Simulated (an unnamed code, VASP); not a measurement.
# Two plane-wave programs on Mo

```
CELL_PARAMETERS angstrom
2.77654 0.00000 0.00000
-1.38827 2.40456 0.00000
0.00000 0.00000 2.47853
ATOMIC_POSITIONS crystal
Mo 0.00000 0.00000 0.50000
```

Change from the starting cell: strain +0.015 along x and y, -0.030 along z, atoms carried along.

Alike in both runs: task single point; functional r2SCAN; k mesh 18 × 18 × 18; occupations gaussian, width 0.15 eV; no spin polarisation.

|  | VASP | unnamed code |
| --- | --- | --- |
| version | VASP 6.6.1 | unnamed code |
| potentials or method | VASP PAW PBE potentials, release 64 (Mo_sv) | scalar-relativistic, plane waves, PAW |
| plane-wave cutoff (eV) | 520 | 500 |
| valence electrons in the cell | 14 | 14 |

VASP gave:

| Quantity | Value |
| --- | --- |
| gap on the k mesh at the Fermi level (eV) | none |
| pressure (GPa) | 1.8 |
| traceless stress, the component that is largest in VASP (GPa) | 6.20 |

Estimate the unnamed code's values.

gap on the k mesh at the Fermi level (eV): none; pressure (GPa): 0.7; traceless stress, the component that is largest in VASP (GPa): 5.73.

VASP's potentials were made for PBE, not for r2SCAN. A gap of «none» marks a metal or a gap that the smearing closes. With one functional, cell and mesh, what is left measures potentials, basis and numerics.

How long it took:

|  | VASP | unnamed code |
| --- | --- | --- |
| wall time | not given | 8 s |
| run on | 1 core | 1 thread |
| processor | Intel Xeon 6975P-C (Granite Rapids) | AMD EPYC 7R43 (Zen 3) |
| launch command | `mpirun -np 1 vasp_std > vasp.out` | `dft run input.yaml --threads 1 --pin off --max-ram 2560MiB --backend cpu --events-out ev --progress --plain --runs-dir out` |

Each time is that of a single run on a host shared with other jobs, which can slow it. A time includes anything else that the run computed. The unnamed code was a development build. These times show the scale of the cost.
